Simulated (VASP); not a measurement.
# Li (a cell with a defect) in VASP: single point with LDA

Aim: the single point of Li (a cell with a defect) with LDA.

Everything below comes from runs of VASP 6.6.1. Logs are shortened: lines on timing, memory, paths and dates and some standing lists are left out, and cuts for length are marked.

## Step 1: The cell of the first run

The cell holds a defect, 53 atoms: a = 10.087 Å, b = 10.087 Å, c = 10.087 Å, α = 90.00°, β = 90.00°, γ = 90.00°.

## Step 2: Single point, LDA

Contents of INCAR:

```
PREC = Accurate ; ENCUT = 650
EDIFF = 1E-6 ; ISMEAR = 1
SIGMA = 0.1 ; LREAL = Auto
LASPH = T ; NELM = 120
ALGO = Normal ; ISIF = 2
LWAVE = F ; LCHARG = F
NBANDS = 112 ; GGA_COMPAT = F
```

Contents of KPOINTS:

```
regular mesh
0
Gamma
  1 1 1
```

Contents of POSCAR:

```
Li
1.0
   10.0866518594      0.0000000000      0.0000000000
    0.0000000000     10.0866518594      0.0000000000
    0.0000000000      0.0000000000     10.0866518594
Li
53
Direct
   -0.0028839803     -0.0028839803      0.3455718634
   -0.0003017875     -0.0003017875      0.6578338881
   -0.0028839803      0.3455718634     -0.0028839803
    0.0184617580      0.3123584662      0.3123584662
   -0.0036375722      0.3319691297      0.6714711113
   -0.0003017875      0.6578338881     -0.0003017875
   -0.0036375722      0.6714711113      0.3319691297
    0.0045150540      0.6694336289      0.6694336289
    0.3455718634     -0.0028839803     -0.0028839803
    0.3123584662      0.0184617580      0.3123584662
    0.3319691297     -0.0036375722      0.6714711113
    0.3123584662      0.3123584662      0.0184617580
    0.3293852010      0.3293852010      0.3293852010
    0.3358526551      0.3358526551      0.6605583283
    0.3319691297      0.6714711113     -0.0036375722
    0.3358526551      0.6605583283      0.3358526551
    0.3268809073      0.6726787100      0.6726787100
    0.6578338881     -0.0003017875     -0.0003017875
    0.6714711113     -0.0036375722      0.3319691297
    0.6694336289      0.0045150540      0.6694336289
    0.6714711113      0.3319691297     -0.0036375722
    0.6605583283      0.3358526551      0.3358526551
    0.6726787100      0.3268809073      0.6726787100
    0.6694336289      0.6694336289      0.0045150540
    0.6726787100      0.6726787100      0.3268809073
    0.6647090834      0.6647090834      0.6647090834
    0.0833333333      0.0833333333      0.0833333333
    0.1669684542      0.1669684542      0.5088327786
    0.1695506469      0.1695506469      0.8210948033
    0.1669684542      0.5088327786      0.1669684542
    0.1621516127      0.4972330378      0.4972330378
    0.1703042389      0.4951955554      0.8346975369
    0.1695506469      0.8210948033      0.1695506469
    0.1703042389      0.8346975369      0.4951955554
    0.1482049087      0.8543082005      0.8543082005
    0.5088327786      0.1669684542      0.1669684542
    0.4972330378      0.1621516127      0.4972330378
    0.4951955554      0.1703042389      0.8346975369
    0.4972330378      0.4972330378      0.1621516127
    0.5019575833      0.5019575833      0.5019575833
    0.4939879567      0.4939879567      0.8397857593
    0.4951955554      0.8346975369      0.1703042389
    0.4939879567      0.8397857593      0.4939879567
    0.5061083384      0.8308140116      0.8308140116
    0.8210948033      0.1695506469      0.1695506469
    0.8346975369      0.1703042389      0.4951955554
    0.8543082005      0.1482049087      0.8543082005
    0.8346975369      0.4951955554      0.1703042389
    0.8397857593      0.4939879567      0.4939879567
    0.8308140116      0.5061083384      0.8308140116
    0.8543082005      0.8543082005      0.1482049087
    0.8308140116      0.8308140116      0.5061083384
    0.8372814657      0.8372814657      0.8372814657
```

Potentials or basis: VASP PAW LDA potentials, release 64 (Li_sv).

On the command line:

```
$ cat potpaw_LDA.64/Li_sv/POTCAR > POTCAR
$ mpirun -np 1 vasp_gam > vasp.out
```

OUTCAR:

```text
PREC = Accurate
   ENCUT = 650
   EDIFF = 1E-6
   ISMEAR = 1
   LREAL = Auto
   LASPH = T
   NELM = 120
   ISIF = 2

 ion  position               nearest neighbor table
   1  0.997  0.997  0.346-
   2  1.000  1.000  0.658-
   3  0.997  0.346  0.997-
   4  0.018  0.312  0.312-
   5  0.996  0.332  0.671-
   6  1.000  0.658  1.000-
[... 45 lines left out ...]
  52  0.831  0.831  0.506-
  53  0.837  0.837  0.837-

  LATTYP: Found a simple cubic cell.
 ALAT       =    10.0866518594

  Lattice vectors:

 A1 = (  10.0866518594,   0.0000000000,   0.0000000000)
 A2 = (   0.0000000000,  10.0866518594,   0.0000000000)
 A3 = (   0.0000000000,   0.0000000000,  10.0866518594)

Analysis of symmetry for initial positions (statically):
=====================================================================
 Subroutine PRICEL returns:
 Original cell was already a primitive cell.

 Routine SETGRP: Setting up the symmetry group for a
 simple cubic supercell.

 Subroutine GETGRP returns: Found 12 space group operations
 (whereof  6 operations were pure point group operations)
 out of a pool of 48 trial point group operations.

The static configuration has the point symmetry C_3v.
 The point group associated with its full space group is D_3d.

Analysis of symmetry for dynamics (positions and initial velocities):
=====================================================================
 Subroutine PRICEL returns:
 Original cell was already a primitive cell.

 Routine SETGRP: Setting up the symmetry group for a
 simple cubic supercell.

 Subroutine GETGRP returns: Found 12 space group operations
 (whereof  6 operations were pure point group operations)
 out of a pool of 48 trial point group operations.

The dynamic configuration has the point symmetry C_3v.
 The point group associated with its full space group is D_3d.

 Subroutine INISYM returns: Found 12 space group operations
 (whereof  6 operations are pure point group operations),
 and found     1 'primitive' translations

----------------------------------------------------------------------------------------

                                     Primitive cell

  volume of cell :    1026.2215

  direct lattice vectors                    reciprocal lattice vectors
    10.086651859  0.000000000  0.000000000     0.099140925  0.000000000  0.000000000
     0.000000000 10.086651859  0.000000000     0.000000000  0.099140925  0.000000000
     0.000000000  0.000000000 10.086651859     0.000000000  0.000000000  0.099140925

  length of vectors
    10.086651859 10.086651859 10.086651859     0.099140925  0.099140925  0.099140925

  position of ions in fractional coordinates (direct lattice)
     0.997116020  0.997116020  0.345571863
     0.999698213  0.999698213  0.657833888
     0.997116020  0.345571863  0.997116020
     0.018461758  0.312358466  0.312358466
     0.996362428  0.331969130  0.671471111
     0.999698213  0.657833888  0.999698213
[... 45 lines left out ...]
     0.830814012  0.830814012  0.506108338
     0.837281466  0.837281466  0.837281466

  ion indices of the primitive-cell ions
   primitive index   ion index
                 1           1
                 2           2
                 3           3
                 4           4
                 5           5
                 6           6
[... 45 lines left out ...]
                52          52
                53          53

----------------------------------------------------------------------------------------

 KPOINTS: regular mesh

Automatic generation of k-mesh.
 Grid dimensions read from file:
 generate k-points for:    1    1    1

 Generating k-lattice:

  Cartesian coordinates                     Fractional coordinates (reciprocal lattice)
     0.099140925  0.000000000  0.000000000     1.000000000  0.000000000  0.000000000
     0.000000000  0.099140925  0.000000000     0.000000000  1.000000000  0.000000000
     0.000000000  0.000000000  0.099140925     0.000000000  0.000000000  1.000000000

  Length of vectors
     0.099140925  0.099140925  0.099140925

  Shift w.r.t. Gamma in fractional coordinates (k-lattice)
     0.000000000  0.000000000  0.000000000

 Subroutine IBZKPT returns following result:
 ===========================================

 Found      1 irreducible k-points:

 Following reciprocal coordinates:
            Coordinates               Weight
  0.000000  0.000000  0.000000      1.000000
   k-points           NKPTS =      1   k-points in BZ     NKDIM =      1   number of bands    NBANDS=    112
   number of dos      NEDOS =    301   number of ions     NIONS =     53
   total plane-waves  NPLWV = 592704
   dimension x,y,z NGX =    84 NGY =   84 NGZ =   84
   dimension x,y,z NGXF=   168 NGYF=  168 NGZF=  168
   ions per type =              53
   NGX,Y,Z   is equivalent  to a cutoff of  13.84, 13.84, 13.84 a.u.
   NGXF,Y,Z  is equivalent  to a cutoff of  27.69, 27.69, 27.69 a.u.
 SYSTEM =  unknown system
   PREC   = accura    normal or accurate (medium, high low for compatibility)
   ISTART =      0    job   : 0-new  1-cont  2-samecut
   ICHARG =      2    charge: 1-file 2-atom 10-const
   ISPIN  =      1    spin polarized calculation?
   LNONCOLLINEAR =      F non collinear calculations
   LSORBIT =      F    spin-orbit coupling
   LASPH  =      T    aspherical Exc in radial PAW
   ENCUT  =  650.0 eV  47.77 Ry    6.91 a.u.  20.97 20.97 20.97*2*pi/ulx,y,z
   NELM   =    120;   NELMIN=  2; NELMDL= -5     # of ELM steps
   EDIFF  = 0.1E-05   stopping-criterion for ELM
   LREAL  =      T    real-space projection
   EDIFFG = 0.1E-04   stopping-criterion for IOM
   NSW    =      0    number of steps for IOM
   IBRION =     -1    ionic relax: 0-MD 1-quasi-New 2-CG
   NFREE  =      0    steps in history (QN), initial steepest desc. (CG)
   ISIF   =      2    stress and relaxation
   ISYM   =      2    0-nonsym 1-usesym 2-fastsym
   POTIM  = 0.5000    time-step for ionic-motion
   TEBEG  =    0.0;   TEEND  =   0.0 temperature during run
   PSTRESS=    0.0 pullay stress
   NELECT =     159.0000    total number of electrons
   NUPDOWN=      -1.0000    fix difference up-down
   EMIN   =  10.00;   EMAX   =-10.00  energy-range for DOS
   EFERMI =   0.00;   METHOD = LEGACY
   ISMEAR =     1;   SIGMA  =   0.10  broadening in eV -4-tet -1-fermi 0-gaus
   EFERMI_NEDOS =   21; number of points for ismear=-14 and -15
   IALGO  =     38    algorithm
   IMIX   =      4    mixing-type and parameters
     AMIX     =   0.40;   BMIX     =  1.00
     AMIX_MAG =   1.60;   BMIX_MAG =  1.00
  volume/ion in A,a.u.               =      19.36       130.67
  Fermi-wavevector in a.u.,A,eV,Ry     =   0.879279  1.661597 10.519100  0.773132
  Thomas-Fermi vector in A             =   1.999481
   LORBIT       =      0    0 simple, 1 ext, 2 COOP (PROOUT), +10 PAW based schemes
   GGA     = CA    functional components
   LHFCALC =     F    Hartree Fock is set to
   AEXX    =    0.0000 exact exchange contribution
   IVDW    =     0    specifies the selected vdW correction
   LEPSILON=     F    determine dielectric tensor
   LRPA    =     F    only Hartree local field effects (RPA)
 non-spin polarized calculation
 Methfessel and Paxton  Order N= 1 SIGMA  =   0.10
  energy-cutoff  :      650.00
  volume of cell :     1026.22
 maximum number of plane-waves:     19249
 NGX is ok and might be reduce to    84

 number of electron     159.0000049 magnetization

 Free energy of the ion-electron system (eV)
  ---------------------------------------------------
  ext. energy  EPLUGINS =         0.00000000
  ---------------------------------------------------
  free energy    TOTEN  =      -111.69797441 eV

  energy without entropy =     -111.69316899  energy(sigma->0) =     -111.69637260

 E-fermi :   0.4739     XC(G=0):  -7.2573

 val. band max:        0.4383721830   @ k =   0.0000   0.0000   0.0000
 cond. band min:       1.4865091056   @ k =   0.0000   0.0000   0.0000
 fundamental gap:      1.0481369226
 Fermi energy:         0.4739056995

 k-point     1 :       0.0000    0.0000    0.0000
  band No.  band energies     occupation
      1     -44.9796      2.00000
      2     -44.8757      2.00000
      3     -44.8753      2.00000
      4     -44.8749      2.00000
      5     -44.8749      2.00000
      6     -44.8748      2.00000
[... 83 lines left out ...]
     90       1.6359     -0.00000
     91       1.6359     -0.00000
 [bands above 91 left out]

------------------------ aborting loop because EDIFF is reached ----------------------------------------

  FORCE on cell =-STRESS in cart. coord.  units (eV):
  Direction    XX          YY          ZZ          XY          YZ          ZX
  --------------------------------------------------------------------------------------
  -------------------------------------------------------------------------------------
  Total       -3.8342021     -3.8342021     -3.8342021      0.6125507      0.6125507      0.6125507
  in kB       -5.9861073     -5.9861073     -5.9861073      0.9563383      0.9563383      0.9563383
  external PRESSURE =      -5.9861073 kB  Pullay stress =       0.0000000 kB

 VOLUME and BASIS-vectors are now :
 -----------------------------------------------------------------------------
  energy-cutoff  :      650.00
  volume of cell :     1026.22
      direct lattice vectors                 reciprocal lattice vectors
    10.086651859  0.000000000  0.000000000     0.099140925  0.000000000  0.000000000
     0.000000000 10.086651859  0.000000000     0.000000000  0.099140925  0.000000000
     0.000000000  0.000000000 10.086651859     0.000000000  0.000000000  0.099140925

 POSITION                                       TOTAL-FORCE (eV/Angst)
 -----------------------------------------------------------------------------------
     10.05756     10.05756      3.48566         0.018918      0.018918      0.004016
     10.08361     10.08361      6.63534        -0.008637     -0.008637      0.000269
     10.05756      3.48566     10.05756         0.018918      0.004016      0.018918
      0.18622      3.15065      3.15065         0.000276     -0.009004     -0.009004
     10.04996      3.34846      6.77290         0.011074      0.003454      0.002268
     10.08361      6.63534     10.08361        -0.008637      0.000269     -0.008637
[... 45 lines left out ...]
      8.38013      8.38013      5.10494         0.012654      0.012654     -0.001514
      8.44537      8.44537      8.44537        -0.018868     -0.018868     -0.018868
 -----------------------------------------------------------------------------------
    total drift:                               -0.000011     -0.000011     -0.000011

  FREE ENERGIE OF THE ION-ELECTRON SYSTEM (eV)
  ---------------------------------------------------
  free  energy   TOTEN  =      -111.6979744088 eV

  energy  without entropy=     -111.6931689901  energy(sigma->0) =     -111.69637260
```

Wall time 4.3 min (1 thread of Intel Xeon 8481C, shared host); peak memory 0.64 GiB.

What came out:

```yaml
Free_energy: -111.6980 eV
Pressure: -0.6 GPa
Largest_force: 0.033 eV/Å
Band_gap_on_the_k_mesh: zero (an odd number of electrons rules out a gap without spin polarisation)
```

Forces in eV/Å, atoms in the order of the input:
```
Li   0.019  0.019  0.004
Li  -0.009 -0.009  0.000
Li   0.019  0.004  0.019
Li   0.000 -0.009 -0.009
Li   0.011  0.003  0.002
Li  -0.009  0.000 -0.009
Li   0.011  0.002  0.003
Li  -0.006 -0.003 -0.003
Li   0.004  0.019  0.019
Li  -0.009  0.000 -0.009
Li   0.003  0.011  0.002
Li  -0.009 -0.009  0.000
Li   0.019  0.019  0.019
Li  -0.013 -0.013  0.002
Li   0.003  0.002  0.011
Li  -0.013  0.002 -0.013
Li   0.006 -0.002 -0.002
Li   0.000 -0.009 -0.009
Li   0.002  0.011  0.003
Li  -0.003 -0.006 -0.003
Li   0.002  0.003  0.011
Li   0.002 -0.013 -0.013
Li  -0.002  0.006 -0.002
Li  -0.003 -0.003 -0.006
Li  -0.002 -0.002  0.006
Li  -0.002 -0.002 -0.002
Li   0.000  0.000  0.000
Li   0.009  0.009  0.000
Li  -0.019 -0.019 -0.004
Li   0.009  0.000  0.009
Li   0.006  0.003  0.003
Li  -0.011 -0.002 -0.003
Li  -0.019 -0.004 -0.019
Li  -0.011 -0.003 -0.002
Li   0.000  0.009  0.009
Li   0.000  0.009  0.009
Li   0.003  0.006  0.003
Li  -0.002 -0.011 -0.003
Li   0.003  0.003  0.006
Li   0.002  0.002  0.002
Li   0.002  0.002 -0.006
Li  -0.002 -0.003 -0.011
Li   0.002 -0.006  0.002
Li  -0.002  0.013  0.013
Li  -0.004 -0.019 -0.019
Li  -0.003 -0.011 -0.002
Li   0.009  0.000  0.009
Li  -0.003 -0.002 -0.011
Li  -0.006  0.002  0.002
Li   0.013 -0.002  0.013
Li   0.009  0.009  0.000
Li   0.013  0.013 -0.002
Li  -0.019 -0.019 -0.019
```

Stress tensor (GPa, compression positive):
```
-0.60  0.10  0.10
 0.10 -0.60  0.10
 0.10  0.10 -0.60
```

Caveat: the k points lie up to 0.62 Å⁻¹ apart, too coarse for converged energies and pressures of a metal.

The gap in the log of VASP goes by the Fermi energy; the results here count the filled bands.